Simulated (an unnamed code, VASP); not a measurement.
# C in VASP and in the unnamed code

The input INCAR:

```
PREC = Accurate
ENCUT = 1000
EDIFF = 1E-6
ISMEAR = 0
SIGMA = 0.05
LREAL = Auto
LASPH = T
NELM = 120
ALGO = Normal
ISIF = 2
LWAVE = F
LCHARG = T
GGA = PS
LELF = T
LVHAR = T
NBANDS = 43
GGA_COMPAT = F
```

Contents of KPOINTS:

```
Automatic mesh
0
Gamma
  6 6 6
```

The input POSCAR:

```
C
1.0
    0.0000000000      3.5537981836     -3.5537981836
   -3.5537981836      0.0000000000     -3.5537981836
   -3.5537981836      3.5537981836      0.0000000000
C
15
Direct
    0.2500000000      0.7500000000      0.2500000000
    0.7500000000      0.2500000000      0.2500000000
    0.2500000000      0.2500000000      0.2500000000
    0.7500000000      0.7500000000      0.7500000000
    0.2500000000      0.7500000000      0.7500000000
    0.7500000000      0.2500000000      0.7500000000
    0.2500000000      0.2500000000      0.7500000000
    0.8750000000      0.3750000000      0.3750000000
    0.3750000000      0.3750000000      0.3750000000
    0.8191681863      0.8191681863      0.4397886275
    0.3750000000      0.8750000000      0.3750000000
    0.8750000000      0.3750000000      0.8750000000
    0.3750000000      0.3750000000      0.8750000000
    0.8750000000      0.8750000000      0.8750000000
    0.3750000000      0.8750000000      0.8750000000
```

Input for the unnamed code:

```yaml
crystal:
  lattice:
    - [0.0, 3.5537981836, -3.5537981836]
    - [-3.5537981836, 0.0, -3.5537981836]
    - [-3.5537981836, 3.5537981836, 0.0]
  atoms:
    - { symbol: C, position: [0.25, 0.75, 0.25] }
    - { symbol: C, position: [0.75, 0.25, 0.25] }
    - { symbol: C, position: [0.25, 0.25, 0.25] }
    - { symbol: C, position: [0.75, 0.75, 0.75] }
    - { symbol: C, position: [0.25, 0.75, 0.75] }
    - { symbol: C, position: [0.75, 0.25, 0.75] }
    - { symbol: C, position: [0.25, 0.25, 0.75] }
    - { symbol: C, position: [0.875, 0.375, 0.375] }
    - { symbol: C, position: [0.375, 0.375, 0.375] }
    - { symbol: C, position: [0.8191681863, 0.8191681863, 0.4397886275] }
    - { symbol: C, position: [0.375, 0.875, 0.375] }
    - { symbol: C, position: [0.875, 0.375, 0.875] }
    - { symbol: C, position: [0.375, 0.375, 0.875] }
    - { symbol: C, position: [0.875, 0.875, 0.875] }
    - { symbol: C, position: [0.375, 0.875, 0.875] }
basis:
  ecutwfc: 420
kpoints:
  mp_grid: { grid: [6, 6, 6] }
hamiltonian:
  xc: pbesol
  pseudopotentials: { kind: paw, paw: { folder: soft_1 } }
scf:
  occupations: { method: gaussian, width: 0.05 }
output:
  forces: true
  stress: true
  eigenvalues: true
  write_density: true
  write_potential: true
  elf: true
  volumetric_format: npy
```

Change from the starting cell: C vacancy; atom 10 moved 0.125 of the way to it and +0.350 Å across, host rigid.

Alike in both runs: task single point; functional PBEsol; k mesh 6 × 6 × 6; occupations gaussian, width 0.05 eV; no spin polarisation.

|  | VASP | unnamed code |
| --- | --- | --- |
| version | VASP 6.6.1 | unnamed code |
| potentials or method | VASP PAW PBE potentials, release 64 (C_h) | scalar-relativistic, plane waves, PAW |
| plane-wave cutoff (eV) | 1000 | 420 |
| valence electrons in the cell | 60 | 60 |

|  | VASP | unnamed code | unnamed code less VASP |
| --- | --- | --- | --- |
| gap on the k mesh at the Fermi level (eV) | none | none | - |
| rms of the force components (eV/Å) | 2.468 | 2.463 | -0.0056 |

VASP's potentials were made for PBE, not for PBEsol, and the unnamed code warns of the same on its side. Atom by atom the forces differ by 0.009 eV/Å (rms over components). A gap of «none» marks a metal or a gap that the smearing closes. The functional is the same, so the differences come from potentials, cutoffs and numerics.

Cost of the runs:

|  | VASP | unnamed code |
| --- | --- | --- |
| wall time | not given | 19 s |
| run on | 1 core | 4 threads |
| processor | Intel Xeon 6975P-C (Granite Rapids) | Arm Neoverse N1 |
| launch command | `mpirun -np 1 vasp_std > vasp.out` | `dft run input.yaml --threads 4 --pin off --max-ram 8192MiB --backend cpu --events-out ev --progress --plain --runs-dir out` |

Each run was timed once on a host shared with other jobs, which can slow it. A time includes anything else that the run computed. The unnamed code was a development build. These times show the scale of the cost.
